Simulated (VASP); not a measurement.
## KBr: single point with HSE06

KBr:

```
CELL_PARAMETERS angstrom
0.00000 3.33527 3.29664
3.33527 0.00000 3.29664
3.33527 3.33527 0.00000
ATOMIC_POSITIONS crystal
K 0.00000 0.00000 0.00000
Br 0.50000 0.50000 0.50000
```

This cell differs from its parent crystal: epitaxial xy strain +1.0%.

```yaml
Program: VASP 6.6.1
Task: single point
Functional: HSE06
Potentials_or_basis: VASP PAW PBE potentials, release 64 (K_sv, Br)
Cutoff: 520 eV
k_mesh: 4 × 4 × 4
Occupations: gaussian, width 0.01 eV
Spin: no spin polarisation
Dipole_correction: no
Grid_for_exact_exchange_PRECFOCK: Normal
Further_INCAR_settings: ALGO = Normal; EDIFF = 1e-06; NBANDS = 15
Share_of_exact_exchange: 0.25
Screening_parameter: 0.2079 1/Å
```

```yaml
Pressure: 0.2 GPa
Band_gap_on_the_k_mesh: 5.54 eV
```

Stress tensor (GPa, compression positive):
```
0.05 0.00 0.00
0.00 0.05 0.00
0.00 0.00 0.40
```

Levels at points of the mesh, in eV from the valence-band top:
| k point | band 6 | band 7 | band 8 | band 9 | band 10 | band 11 |
| --- | --- | --- | --- | --- | --- | --- |
| (0.00, 0.00, 0.00) | 0.00 | 0.00 | 0.00 | 5.54 | 8.93 | 8.93 |
| (0.50, 0.00, 0.00) | -1.19 | -0.33 | -0.33 | 7.70 | 9.50 | 11.26 |
| (0.50, 0.50, 0.00) | -0.84 | -0.31 | -0.31 | 7.07 | 8.42 | 10.70 |
| (0.50, 0.00, 0.50) | -0.85 | -0.30 | -0.29 | 7.09 | 8.40 | 10.64 |

Wall time 9.8 min on 1 thread of Intel(R) Xeon(R) Platinum 8488C (Sapphire Rapids), with other jobs on the host, peak memory 0.32 GiB.

Caveat: the cell differs from its parent crystal (epitaxial xy strain +1.0%); the PAW data sets were made with another functional, which shifts forces and pressure a little.
